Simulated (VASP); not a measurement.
# Sc2Al3As3 (P-4m2) in VASP: single point with PBE

Aim: the single point of Sc2Al3As3 with PBE.

Everything below comes from runs of VASP 6.6.1. Logs are shortened: lines on timing, memory, paths and dates and some standing lists are left out, and cuts for length are marked.

### 1 The cell of the first run

Symmetry: P-4m2, No. 115, tetragonal system. The conventional cell has a = 4.143 Å, b = 4.143 Å, c = 8.509 Å, α = 90.00°, β = 90.00°, γ = 90.00°. Within 3.8 Å of Sc (site symmetry 2mm) lie 6 As at 2.91 to 3.03 Å and 6 Al at 2.94 to 3.03 Å. Within 3.8 Å of Al (site symmetry 2mm) lie 2 Al at 2.87 Å and 6 As at 2.87 to 3.07 Å and 4 Sc at 2.94 Å. Al (site symmetry -4m2) has 4 Al at 2.87 Å and 4 As at 2.93 Å and 4 Sc at 3.03 Å within 3.8 Å. As (site symmetry -4m2) has 4 Sc at 2.91 Å and 4 As at 2.93 Å and 4 Al at 3.07 Å within 3.8 Å. Within 3.8 Å of As (site symmetry -4m2) lie 8 Al at 2.87 to 2.93 Å and 4 Sc at 3.03 Å. Within 3.8 Å of As (site symmetry -4m2) lie 4 Sc at 2.91 Å and 4 As at 2.93 Å and 4 Al at 3.07 Å.

The cell was generated, and may not be a known phase.

### 2 Single point, PBE

Input file INCAR:

```
SYSTEM = Sc2Al3As3
  PREC = Accurate
  ENCUT = 500
  EDIFF = 1E-6
  ISMEAR = 0
  SIGMA = 0.2
  LREAL = .FALSE.
  LASPH = .TRUE.
  NELM = 120
  ALGO = Normal
  ISIF = 2
  LWAVE = .FALSE.
  LCHARG = .FALSE.
  GGA = PE
  NBANDS = 33
  GGA_COMPAT = .FALSE.
```

Input file KPOINTS:

```
Automatic mesh
0
G
  4 4 2
  0 0 0
```

Input file POSCAR:

```
Sc2Al3As3
1.0
    4.1433527210      0.0000000000      0.0000000000
    0.0000000000      4.1433527210      0.0000000000
    0.0000000000      0.0000000000      8.5092192744
Sc Al As
2 3 3
Direct
    0.5000000000      0.0000000000      0.7403981773
    0.0000000000      0.5000000000      0.2596018227
    0.0000000000      0.5000000000      0.7668979891
    0.5000000000      0.0000000000      0.2331020109
    0.5000000000      0.5000000000      0.0000000000
    0.0000000000      0.0000000000      0.5000000000
    0.0000000000      0.0000000000      0.0000000000
    0.5000000000      0.5000000000      0.5000000000
```

Potentials or basis: VASP PAW PBE potentials, release 64 (Sc_sv, Al, As).

Run with:

```console
cat potpaw_PBE.64/Sc_sv/POTCAR potpaw_PBE.64/Al/POTCAR potpaw_PBE.64/As/POTCAR > POTCAR
mpirun -np 1 vasp_std > vasp.out
```

OUTCAR:

```text
SYSTEM = Sc2Al3As3
   PREC = Accurate
   ENCUT = 500
   EDIFF = 1E-6
   ISMEAR = 0
   LREAL = .FALSE.
   LASPH = .TRUE.
   NELM = 120
   ISIF = 2
   GGA = PE

 ion  position               nearest neighbor table
   1  0.500  0.000  0.740-   6 2.91   8 2.91   8 2.91   6 2.91   3 2.94   3 2.94   3 2.94   3 2.94
                             7 3.03   5 3.03   7 3.03   5 3.03
   2  0.000  0.500  0.260-   6 2.91   8 2.91   6 2.91   8 2.91   4 2.94   4 2.94   4 2.94   4 2.94
                             7 3.03   5 3.03   5 3.03   7 3.03
   3  0.000  0.500  0.767-   5 2.87   7 2.87   7 2.87   5 2.87   1 2.94   1 2.94   1 2.94   1 2.94
                             6 3.07   6 3.07   8 3.07   8 3.07
   4  0.500  0.000  0.233-   5 2.87   7 2.87   5 2.87   7 2.87   2 2.94   2 2.94   2 2.94   2 2.94
                             6 3.07   6 3.07   8 3.07   8 3.07
   5  0.500  0.500  0.000-   3 2.87   4 2.87   4 2.87   3 2.87   7 2.93   7 2.93   7 2.93   7 2.93
                             2 3.03   1 3.03   2 3.03   1 3.03
   6  0.000  0.000  0.500-   1 2.91   2 2.91   2 2.91   1 2.91   3 3.07   3 3.07   4 3.07   4 3.07

   7  0.000  0.000  0.000-   3 2.87   4 2.87   3 2.87   4 2.87   5 2.93   5 2.93   5 2.93   5 2.93
                             1 3.03   2 3.03   2 3.03   1 3.03
   8  0.500  0.500  0.500-   1 2.91   2 2.91   1 2.91   2 2.91   3 3.07   4 3.07   4 3.07   3 3.07

  LATTYP: Found a simple tetragonal cell.
 ALAT       =     4.1433527210
 C/A-ratio  =     2.0537038112

  Lattice vectors:

 A1 = (   4.1433527210,   0.0000000000,   0.0000000000)
 A2 = (   0.0000000000,   4.1433527210,   0.0000000000)
 A3 = (   0.0000000000,   0.0000000000,   8.5092192744)

Analysis of symmetry for initial positions (statically):
=====================================================================
 Subroutine PRICEL returns:
 Original cell was already a primitive cell.

 Routine SETGRP: Setting up the symmetry group for a
 simple tetragonal supercell.

 Subroutine GETGRP returns: Found  8 space group operations
 (whereof  8 operations were pure point group operations)
 out of a pool of 16 trial point group operations.

The static configuration has the point symmetry D_2d.

Analysis of symmetry for dynamics (positions and initial velocities):
=====================================================================
 Subroutine PRICEL returns:
 Original cell was already a primitive cell.

 Routine SETGRP: Setting up the symmetry group for a
 simple tetragonal supercell.

 Subroutine GETGRP returns: Found  8 space group operations
 (whereof  8 operations were pure point group operations)
 out of a pool of 16 trial point group operations.

The dynamic configuration has the point symmetry D_2d.

 Subroutine INISYM returns: Found  8 space group operations
 (whereof  8 operations are pure point group operations),
 and found     1 'primitive' translations

----------------------------------------------------------------------------------------

                                     Primitive cell

  volume of cell :     146.0809

  direct lattice vectors                    reciprocal lattice vectors
     4.143352721  0.000000000  0.000000000     0.241350439  0.000000000  0.000000000
     0.000000000  4.143352721  0.000000000     0.000000000  0.241350439  0.000000000
     0.000000000  0.000000000  8.509219274     0.000000000  0.000000000  0.117519595

  length of vectors
     4.143352721  4.143352721  8.509219274     0.241350439  0.241350439  0.117519595

  position of ions in fractional coordinates (direct lattice)
     0.500000000  0.000000000  0.740398177
     0.000000000  0.500000000  0.259601823
     0.000000000  0.500000000  0.766897989
     0.500000000  0.000000000  0.233102011
     0.500000000  0.500000000  0.000000000
     0.000000000  0.000000000  0.500000000
     0.000000000  0.000000000  0.000000000
     0.500000000  0.500000000  0.500000000

  ion indices of the primitive-cell ions
   primitive index   ion index
                 1           1
                 2           2
                 3           3
                 4           4
                 5           5
                 6           6
                 7           7
                 8           8

----------------------------------------------------------------------------------------

 KPOINTS: Automatic mesh

Automatic generation of k-mesh.
 Grid dimensions read from file:
 generate k-points for:    4    4    2

 Generating k-lattice:

  Cartesian coordinates                     Fractional coordinates (reciprocal lattice)
     0.060337610  0.000000000  0.000000000     0.250000000  0.000000000  0.000000000
     0.000000000  0.060337610  0.000000000     0.000000000  0.250000000  0.000000000
     0.000000000  0.000000000  0.058759797     0.000000000  0.000000000  0.500000000

  Length of vectors
     0.060337610  0.060337610  0.058759797

  Shift w.r.t. Gamma in fractional coordinates (k-lattice)
     0.000000000  0.000000000  0.000000000

 Subroutine IBZKPT returns following result:
 ===========================================

 Found     12 irreducible k-points:

 Following reciprocal coordinates:
            Coordinates               Weight
  0.000000  0.000000  0.000000      1.000000
  0.250000  0.000000  0.000000      4.000000
  0.500000  0.000000  0.000000      2.000000
  0.250000  0.250000  0.000000      4.000000
  0.500000  0.250000  0.000000      4.000000
  0.500000  0.500000  0.000000      1.000000
  0.000000  0.000000  0.500000      1.000000
  0.250000  0.000000  0.500000      4.000000
  0.500000  0.000000  0.500000      2.000000
  0.250000  0.250000  0.500000      4.000000
  0.500000  0.250000  0.500000      4.000000
  0.500000  0.500000  0.500000      1.000000
   k-points           NKPTS =     12   k-points in BZ     NKDIM =     12   number of bands    NBANDS=     33
   number of dos      NEDOS =    301   number of ions     NIONS =      8
   total plane-waves  NPLWV =  57600
   dimension x,y,z NGX =    30 NGY =   30 NGZ =   64
   dimension x,y,z NGXF=    60 NGYF=   60 NGZF=  128
   ions per type =               2   3   3
   NGX,Y,Z   is equivalent  to a cutoff of  12.04, 12.04, 12.50 a.u.
   NGXF,Y,Z  is equivalent  to a cutoff of  24.07, 24.07, 25.01 a.u.
 SYSTEM =  Sc2Al3As3
   PREC   = accura    normal or accurate (medium, high low for compatibility)
   ISTART =      0    job   : 0-new  1-cont  2-samecut
   ICHARG =      2    charge: 1-file 2-atom 10-const
   ISPIN  =      1    spin polarized calculation?
   LNONCOLLINEAR =      F non collinear calculations
   LSORBIT =      F    spin-orbit coupling
   LASPH  =      T    aspherical Exc in radial PAW
   ENCUT  =  500.0 eV  36.75 Ry    6.06 a.u.   7.55  7.55 15.51*2*pi/ulx,y,z
   NELM   =    120;   NELMIN=  2; NELMDL= -5     # of ELM steps
   EDIFF  = 0.1E-05   stopping-criterion for ELM
   LREAL  =      F    real-space projection
   EDIFFG = 0.1E-04   stopping-criterion for IOM
   NSW    =      0    number of steps for IOM
   IBRION =     -1    ionic relax: 0-MD 1-quasi-New 2-CG
   NFREE  =      0    steps in history (QN), initial steepest desc. (CG)
   ISIF   =      2    stress and relaxation
   ISYM   =      2    0-nonsym 1-usesym 2-fastsym
   POTIM  = 0.5000    time-step for ionic-motion
   TEBEG  =    0.0;   TEEND  =   0.0 temperature during run
   PSTRESS=    0.0 pullay stress
   NELECT =      46.0000    total number of electrons
   NUPDOWN=      -1.0000    fix difference up-down
   EMIN   =  10.00;   EMAX   =-10.00  energy-range for DOS
   EFERMI =   0.00;   METHOD = LEGACY
   ISMEAR =     0;   SIGMA  =   0.20  broadening in eV -4-tet -1-fermi 0-gaus
   EFERMI_NEDOS =   21; number of points for ismear=-14 and -15
   IALGO  =     38    algorithm
   IMIX   =      4    mixing-type and parameters
     AMIX     =   0.40;   BMIX     =  1.00
     AMIX_MAG =   1.60;   BMIX_MAG =  1.00
  volume/ion in A,a.u.               =      18.26       123.23
  Fermi-wavevector in a.u.,A,eV,Ry     =   1.113772  2.104724 16.877862  1.240488
  Thomas-Fermi vector in A             =   2.250360
   LORBIT       =      0    0 simple, 1 ext, 2 COOP (PROOUT), +10 PAW based schemes
   GGA     = PE    functional components
   LHFCALC =     F    Hartree Fock is set to
   AEXX    =    0.0000 exact exchange contribution
   IVDW    =     0    specifies the selected vdW correction
   LEPSILON=     F    determine dielectric tensor
   LRPA    =     F    only Hartree local field effects (RPA)
 non-spin polarized calculation
 Gauss-broadening in eV      SIGMA  =   0.20
  energy-cutoff  :      500.00
  volume of cell :      146.08
 maximum number of plane-waves:      3724
   NGX = 15   NGY = 15   NGZ = 31

 number of electron      45.9999990 magnetization

 Free energy of the ion-electron system (eV)
  ---------------------------------------------------
  ext. energy  EPLUGINS =         0.00000000
  ---------------------------------------------------
  free energy    TOTEN  =       -40.88900570 eV

  energy without entropy =      -40.80161006  energy(sigma->0) =      -40.84530788

 E-fermi :   6.9370     XC(G=0): -10.5581

 val. band max:        6.8772653967   @ k =   0.5000   0.2500   0.0000
 cond. band min:       6.9528053205   @ k =   0.5000   0.0000   0.5000
 fundamental gap:      0.0755399237
 Fermi energy:         6.9369990770

 k-point     1 :       0.0000    0.0000    0.0000
  band No.  band energies     occupation
      1     -42.6616      2.00000
      2     -42.6614      2.00000
      3     -21.3537      2.00000
      4     -21.3434      2.00000
      5     -21.3425      2.00000
      6     -21.3425      2.00000
[... 25 lines left out ...]
     32       9.9355      0.00000
     33      10.0280      0.00000

 k-point     2 :       0.2500    0.0000    0.0000
  band No.  band energies     occupation
      1     -42.6610      2.00000
      2     -42.6609      2.00000
      3     -21.3558      2.00000
      4     -21.3502      2.00000
      5     -21.3429      2.00000
      6     -21.3414      2.00000
[... 352 lines left out ...]
 k-point    12 :       0.5000    0.5000    0.5000
  band No.  band energies     occupation
      1     -42.6595      2.00000
      2     -42.6595      2.00000
      3     -21.3662      2.00000
      4     -21.3650      2.00000
      5     -21.3408      2.00000
      6     -21.3408      2.00000
[... 25 lines left out ...]
     32       9.8204      0.00000
     33      10.4076      0.00000

------------------------ aborting loop because EDIFF is reached ----------------------------------------

  FORCE on cell =-STRESS in cart. coord.  units (eV):
  Direction    XX          YY          ZZ          XY          YZ          ZX
  --------------------------------------------------------------------------------------
  -------------------------------------------------------------------------------------
  Total        0.0370394      0.0370394      0.1389060      0.0000000      0.0000000      0.0000000
  in kB        0.4062381      0.4062381      1.5234842      0.0000000      0.0000000      0.0000000
  external PRESSURE =       0.7786535 kB  Pullay stress =       0.0000000 kB

 VOLUME and BASIS-vectors are now :
 -----------------------------------------------------------------------------
  energy-cutoff  :      500.00
  volume of cell :      146.08
      direct lattice vectors                 reciprocal lattice vectors
     4.143352721  0.000000000  0.000000000     0.241350439  0.000000000  0.000000000
     0.000000000  4.143352721  0.000000000     0.000000000  0.241350439  0.000000000
     0.000000000  0.000000000  8.509219274     0.000000000  0.000000000  0.117519595

 POSITION                                       TOTAL-FORCE (eV/Angst)
 -----------------------------------------------------------------------------------
      2.07168      0.00000      6.30021         0.000000     -0.000000      0.011136
      0.00000      2.07168      2.20901         0.000000     -0.000000     -0.011136
      0.00000      2.07168      6.52570         0.000000     -0.000000      0.013041
      2.07168      0.00000      1.98352         0.000000     -0.000000     -0.013041
      2.07168      2.07168      0.00000         0.000000     -0.000000      0.000000
      0.00000      0.00000      4.25461         0.000000     -0.000000      0.000000
      0.00000      0.00000      0.00000         0.000000     -0.000000      0.000000
      2.07168      2.07168      4.25461         0.000000      0.000000      0.000000
 -----------------------------------------------------------------------------------
    total drift:                                0.000000      0.000000     -0.000000

  FREE ENERGIE OF THE ION-ELECTRON SYSTEM (eV)
  ---------------------------------------------------
  free  energy   TOTEN  =       -40.8890057023 eV

  energy  without entropy=      -40.8016100568  energy(sigma->0) =      -40.84530788
```

Wall time 72 s (1 thread of Intel Xeon 8481C, shared host); peak memory 0.25 GiB.

What came out:

```yaml
Free_energy: -40.8890 eV
Pressure: 0.1 GPa
Largest_force: 0.013 eV/Å
Band_gap_on_the_k_mesh: zero (bands 23 and 24 overlap by 1.64 eV)
```

Forces on the atoms (eV/Å):
```
Sc   0.000  0.000  0.011
Sc   0.000  0.000 -0.011
Al   0.000  0.000  0.013
Al   0.000  0.000 -0.013
Al   0.000  0.000  0.000
As   0.000  0.000  0.000
As   0.000  0.000  0.000
As   0.000  0.000  0.000
```

Caveat: the k points lie up to 0.38 Å⁻¹ apart, too coarse for converged energies and pressures of a metal.

The gap in the log of VASP goes by the Fermi energy; the results here count the filled bands.